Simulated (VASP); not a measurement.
A run of VASP 6.6.1 is set up as follows.

Contents of INCAR:

```
PREC = Accurate
ENCUT = 500
EDIFF = 1E-6
ISMEAR = 0
SIGMA = 0.1
LREAL = False
LASPH = True
NELM = 120
ALGO = Normal
ISIF = 2
LWAVE = False
LCHARG = False
GGA = PE
NBANDS = 26
GGA_COMPAT = False
```

Contents of KPOINTS:

```
regular mesh
0
Gamma
  6 6 4
```

File POSCAR:

```
NbAs
1.0
    3.2493201615      0.0000000000      0.0000000000
   -1.6246600807      2.8139938049      0.0000000000
    0.0000000000      0.0000000000      6.5884674015
Nb As
2 2
Direct
    0.0000000000      0.0000000000      0.0000000000
    0.0000000000      0.0000000000      0.5000000000
    0.3333333333      0.6666666667      0.2500000000
    0.6666666667      0.3333333333      0.7500000000
```

Potentials or basis: VASP PAW PBE potentials, release 64 (Nb_sv, As).

Run with:

```bash
$ cat potpaw_PBE.64/Nb_sv/POTCAR potpaw_PBE.64/As/POTCAR > POTCAR
$ mpirun -np 1 vasp_std > vasp.out
```

**Question.** Estimate the pressure.

**Answer.** 38.6 GPa.

**Question.** Estimate the band gap on the k mesh.

**Answer.** Zero (bands 18 and 19 overlap by 0.43 eV).

Stress tensor (GPa, compression positive):
```
33.44  0.00  0.00
 0.00 33.44  0.00
 0.00  0.00 48.96
```

Caveat: the k points lie up to 0.37 Å⁻¹ apart.

Timing: the PBE single point behind this (4 atoms in its input) took 26 s (wall time) on one MPI rank of Intel Xeon Platinum 8259CL (Skylake/Cascade Lake). The host was shared with other jobs, which can slow a run.
